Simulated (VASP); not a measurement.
Input of a VASP 6.6.1 run:

The input INCAR:

```
SYSTEM = GaSb
  PREC = Accurate
  ENCUT = 450
  EDIFF = 1E-7
  ISMEAR = 0
  SIGMA = 0.1
  LREAL = .FALSE.
  LASPH = .TRUE.
  NELM = 120
  ALGO = Normal
  ISIF = 2
  LWAVE = .FALSE.
  LCHARG = .FALSE.
  GGA = PS
  IBRION = 2
  NSW = 60
  EDIFFG = -0.002
  GGA_COMPAT = .FALSE.
  NELMIN = 4
```

File KPOINTS:

```
regular mesh
0
G
  10 10 10
  0 0 0
```

The input POSCAR:

```
GaSb
1.0
    0.0160483199      3.0704055356      3.0434687115
    3.0704055356      0.0160483199      3.0434687115
    3.0864538554      3.0864538554      0.0000000000
Ga Sb
1 1
Direct
    0.0008511338      0.0008511338     -0.0008511338
    0.2491488662      0.2491488662      0.2508511338
```

Potentials or basis: VASP PAW PBE potentials, release 64 (Ga_d, Sb).

Launch:

```console
$ cat potpaw_PBE.64/Ga_d/POTCAR potpaw_PBE.64/Sb/POTCAR > POTCAR
$ mpirun -np 1 vasp_std > vasp.out
```

Problem. Estimate the energy gained by relaxing.

Solution. 0.0 meV/atom.

Stress tensor (GPa, compression positive):
```
-0.37 -0.40  0.00
-0.40 -0.37  0.00
 0.00  0.00  0.00
```

Caveat: the cell differs from its parent crystal (strained cell); the PAW data sets were made with another functional, which shifts forces and pressure a little.

Run time: the PBEsol relaxation behind this (2 atoms in its input) needed 2.1 min of wall time on one MPI rank of Intel Xeon Platinum 8488C (Sapphire Rapids). The host was shared, so the time is rough.
